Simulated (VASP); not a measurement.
A run of VASP 6.6.1 is set up as follows.

File INCAR:

```
PREC = Accurate
ENCUT = 520
EDIFF = 1E-7
ISMEAR = 0
SIGMA = 0.1
LREAL = False
LASPH = True
NELM = 80
ALGO = Fast
ISIF = 2
LWAVE = False
LCHARG = False
GGA = PS
NBANDS = 28
```

Contents of KPOINTS:

```
regular mesh
0
Gamma
  12 12 4
```

Contents of POSCAR:

```
Sr
1.0
    4.1899045477      0.0000000000      0.0000000000
   -2.0949522738      3.6285637777      0.0000000000
    0.0000000000      0.0000000000     13.7123767664
Sr
4
Direct
    0.0000000000      0.0000000000      0.0000000000
    0.3333333333      0.6666666667      0.2500000000
    0.0000000000      0.0000000000      0.5000000000
    0.6666666667      0.3333333333      0.7500000000
```

Potentials or basis: VASP PAW PBE potentials, release 64 (Sr_sv).

Launch:

```sh
$ cat potpaw_PBE.64/Sr_sv/POTCAR > POTCAR
$ mpirun -np 1 vasp_std > vasp.out
```

Problem. Estimate the band gap on the k mesh.

Solution. Zero (bands 20 and 21 overlap by 0.18 eV).

Problem. What does it give for the pressure?

Solution. 0.0 GPa.

Caveat: the PAW data sets were made with another functional, which shifts forces and pressure a little.

Cost: the PBEsol single point behind this (4 atoms in its input) took 5.3 min of wall time on one MPI rank of Intel Xeon 6975P-C (Granite Rapids). The host was shared, so the time is rough.
